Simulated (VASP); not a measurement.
Input of a VASP 6.6.1 run:

Contents of INCAR:

```
SYSTEM = MoS2
PREC     = Accurate       ! precision mode
ENCUT    = 500            ! plane-wave cutoff, eV
EDIFF    = 1E-6           ! SCF threshold, eV
ISMEAR   = 1              ! smearing method
SIGMA    = 0.1            ! smearing width, eV
LREAL    = .FALSE.        ! projectors in reciprocal space
LASPH    = .TRUE.         ! aspherical terms in the spheres
NELM     = 120            ! most SCF steps
ALGO     = Normal         ! electronic algorithm
ISIF     = 2              ! what is computed and relaxed
LWAVE    = .FALSE.        ! write WAVECAR
LCHARG   = .TRUE.         ! write CHGCAR
GGA      = PE             ! functional
LELF     = .TRUE.         ! ELF
LVHAR    = .TRUE.       
NBANDS   = 35             ! bands
GGA_COMPAT= .FALSE.
```

KPOINTS

```
Automatic mesh
0
G
  8 8 2
  0 0 0
```

File POSCAR:

```
MoS2
1.0
    3.1690000000      0.0000000000      0.0000000000
   -1.5845000000      2.7444350000      0.0000000000
    0.0000000000      0.0000000000     12.3240000000
Mo S
2 4
Direct
    0.3333333333      0.6666666667      0.2500000000
    0.6666666667      0.3333333333      0.7500000000
    0.3333333333      0.6666666667      0.6230000000
    0.6666666667      0.3333333333      0.1230000000
    0.3333333333      0.6666666667      0.8770000000
    0.6666666667      0.3333333333      0.3770000000
```

Potentials or basis: VASP PAW PBE potentials, release 64 (Mo_sv, S).

Run with:

```console
$ cat potpaw_PBE.64/Mo_sv/POTCAR potpaw_PBE.64/S/POTCAR > POTCAR
$ mpirun -np 1 vasp_std > vasp.out
```

Task: What does it give for the band gap on the k mesh?

Result: 0.99 eV (least direct gap 1.94 eV).

Task: Estimate the pressure.

Result: 1.9 GPa.

Task: Predict the largest force.

Result: 0.078 eV/Å.

Stress tensor (GPa, compression positive):
```
1.73 0.00 0.00
0.00 1.73 0.00
0.00 0.00 2.09
```

Caveat: this functional lacks dispersion, which binds layers or chains, so the pressure and a relaxed spacing across them are unreliable. A hybrid or GW would open this gap; PBE tends to underestimate it.

The PBE single point behind this (6 atoms in its input) took 81 s on one MPI rank of Intel Xeon 8481C. The host was shared with other jobs.
